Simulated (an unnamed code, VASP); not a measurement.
# One calculation of AlCo3, two programs

The input INCAR:

```
SYSTEM = AlCo3
  PREC = Accurate
  ENCUT = 520
  EDIFF = 1E-6
  ISMEAR = -1
  SIGMA = 0.05
  LREAL = .False.
  LASPH = .True.
  NELM = 150
  ALGO = Normal
  ISIF = 2
  LWAVE = .False.
  LCHARG = .False.
  ISPIN = 2
  MAGMOM = 2 2 2 0
  LORBIT = 11
  LMAXMIX = 4
  GGA = PS
  NBANDS = 27
```

KPOINTS

```
regular mesh
0
Gamma
  8 8 8
  0 0 0
```

POSCAR

```
AlCo3
1.0
    3.5266319691      0.0000000000      0.0000000000
    0.0000000000      3.5266319691      0.0000000000
    0.0000000000      0.0000000000      3.5266319691
Co Al
3 1
Direct
    0.0000000000      0.5000000000      0.5000000000
    0.5000000000      0.0000000000      0.5000000000
    0.5000000000      0.5000000000      0.0000000000
    0.0000000000      0.0000000000      0.0000000000
```

input.yaml

```yaml
crystal:
  lattice:
    - [3.5266319691, 0.0, 0.0]
    - [0.0, 3.5266319691, 0.0]
    - [0.0, 0.0, 3.5266319691]
  atoms:
    - { symbol: Co, position: [0.0, 0.5, 0.5], spin: 2.0 }
    - { symbol: Co, position: [0.5, 0.0, 0.5], spin: 2.0 }
    - { symbol: Co, position: [0.5, 0.5, 0.0], spin: 2.0 }
    - { symbol: Al, position: [0.0, 0.0, 0.0] }
kpoints:
  mp_grid: { grid: [8, 8, 8] }
scf:
  occupations: { method: fermi_dirac, width: 0.05 }
hamiltonian:
  xc: pbesol
  pseudopotentials: { kind: all_electron, lapw: { basis_error: 0.001 } }
magnetization:
  spin_polarized: true
output:
  forces: true
  stress: true
  eigenvalues: true
```

Change from the starting cell: volume scaled by 0.96.

Alike in both runs: task single point; functional PBEsol; k mesh 8 × 8 × 8; occupations fermi-dirac, width 0.05 eV; collinear spin.

|  | VASP | unnamed code |
| --- | --- | --- |
| version | VASP 6.6.1 | unnamed code |
| potentials or method | VASP PAW PBE potentials, release 64 (Co, Al), cutoff 520 eV | all-electron LAPW, scalar-relativistic |

The unnamed code gave:

```
gap on the k mesh at the Fermi level (eV)                     : none
pressure (GPa)                                                : 0.4
net moment per atom (μB)                                      : 0.95
size of the moment on the site where the two differ most (μB) : 0.07
```

Task: Which values does VASP return?

Result: gap on the k mesh at the Fermi level (eV): none; pressure (GPa): 0.1; net moment per atom (μB): 0.94; size of the moment on the site where the two differ most (μB): 0.04.

VASP's potentials were made for PBE, not for PBEsol. Site moments also hang on the region over which each program counts them. A gap of «none» marks a metal or a gap that the smearing closes. The unnamed code ran all-electron here, and VASP with PAW potentials.

Cost of the runs:

|  | VASP | unnamed code |
| --- | --- | --- |
| wall time | not given | 18 s |
| run on | 1 core | 4 threads |
| processor | AMD EPYC 7R43 (Zen 3) | Arm Neoverse V1 |
| launch command | `mpirun -np 1 vasp_std > vasp.out` | `dft run input.yaml --threads 4 --pin off --max-ram 12288MiB --backend cpu --events-out ev --progress --plain --runs-dir out` |

Each run was timed once on a shared host, so it is rough. A run may also have computed things that aren't shown. The unnamed code was a development build. These times show the scale of the cost.
